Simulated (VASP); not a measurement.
Here is a VASP 6.6.1 calculation.

INCAR

```
PREC = Accurate
ENCUT = 520
EDIFF = 1E-7
ISMEAR = 0
SIGMA = 0.15
LREAL = False
LASPH = True
NELM = 150
ALGO = Fast
ISIF = 2
LWAVE = False
LCHARG = False
ISPIN = 2
MAGMOM = 0 0 1.312
LORBIT = 11
NUPDOWN = 1.3125
LMAXMIX = 4
GGA = PS
NBANDS = 21
```

KPOINTS

```
Automatic mesh
0
Gamma
  20 20 20
```

Contents of POSCAR:

```
Al2Ru
1.0
   -1.4179163248      1.4179163248      3.8259392533
    1.4179163248     -1.4179163248      3.8259392533
    1.4179163248      1.4179163248     -3.8259392533
Al Ru
2 1
Direct
    0.6590805105      0.6590805105      0.0000000000
    0.3409194895      0.3409194895      0.0000000000
    0.0000000000      0.0000000000      0.0000000000
```

Potentials or basis: VASP PAW PBE potentials, release 64 (Al, Ru_pv).

Command:

```console
$ cat potpaw_PBE.64/Al/POTCAR potpaw_PBE.64/Ru_pv/POTCAR > POTCAR
$ mpirun -np 1 vasp_std > vasp.out
```

What does it give for the pressure?

103.8 GPa.

Estimate the largest force.

1.326 eV/Å.

Stress tensor (GPa, compression positive):
```
105.91   0.00   0.00
  0.00 105.91   0.00
  0.00   0.00  99.72
```

Caveat: the stress differs along the axes, from 100 to 106 GPa; the PAW data sets were made with another functional, which shifts forces and pressure a little; the total moment is fixed, so each spin has its own Fermi level and the state may be an excited one.

The PBEsol single point behind this (3 atoms in its input) took 27 min (wall time) on one MPI rank of virtual AMD Turin. The host was shared with other jobs.
